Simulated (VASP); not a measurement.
Here is a VASP 6.6.1 calculation.

File POSCAR:

```
ZrO2
1.0
    3.5294236168      0.0000000000      0.0000000000
    0.0000000000      3.6014526702      0.0000000000
    0.0000000000      0.0000000000      5.2281148382
Zr O
2 4
Direct
    0.0000000000      0.0000000000      0.0000000000
    0.5000000000      0.5000000000      0.5000000000
    0.0000000000      0.5000000000      0.1967750457
    0.0000000000      0.5000000000      0.6967750457
    0.5000000000      0.0000000000      0.3032249543
    0.5000000000      0.0000000000      0.8032249543
```

Contents of INCAR.step1:

```
  PREC = Accurate
  ENCUT = 660
  ISMEAR = 0
  SIGMA = 0.05
  LREAL = F
  LASPH = T
  NELM = 120
  NBANDS = 33
  GGA = PE
  ALGO = Normal
  EDIFF = 1E-5
  LWAVE = T
  LCHARG = F
  GGA_COMPAT = F
```

The input INCAR.step2:

```
  PREC = Accurate
  ENCUT = 660
  EDIFF = 1E-6
  ISMEAR = 0
  SIGMA = 0.05
  LREAL = F
  LASPH = T
  NELM = 120
  ALGO = Normal
  ISIF = 2
  LWAVE = F
  LCHARG = F
  METAGGA = R2SCAN
  LMIXTAU = T
  NBANDS = 33
  ISTART = 1
  GGA_COMPAT = F
```

Contents of KPOINTS:

```
regular mesh
0
Gamma
  6 6 6
```

Potentials or basis: VASP PAW PBE potentials, release 64 (Zr_sv, O).

Command:

```bash
$ cat potpaw_PBE.64/Zr_sv/POTCAR potpaw_PBE.64/O/POTCAR > POTCAR
$ cp INCAR.step1 INCAR
$ mpirun -np 1 vasp_std > vasp.out
$ cp INCAR.step2 INCAR
$ mpirun -np 1 vasp_std > vasp.out
```

Problem. What does it give for the pressure?

Solution. 5.7 GPa.

Problem. What does it give for the largest force?

Solution. 0.423 eV/Å.

Problem. Estimate the band gap on the k mesh.

Solution. 4.68 eV (least direct gap 4.76 eV).

Stress tensor (GPa, compression positive):
```
10.01  0.00  0.00
 0.00  4.29  0.00
 0.00  0.00  2.76
```

Caveat: the cell differs from its parent crystal (strain -0.0200 x Voigt [1, 0, 0, 0, 0, 0]); the stress differs along the axes, from 3 to 10 GPa; the PAW data sets were made with another functional, which shifts forces and pressure a little. A k mesh can miss the band edges.

The r2SCAN single point behind this (6 atoms in its input) needed 14 min (wall time) on one MPI rank of virtual AMD Turin. The host was shared, so the time is rough.
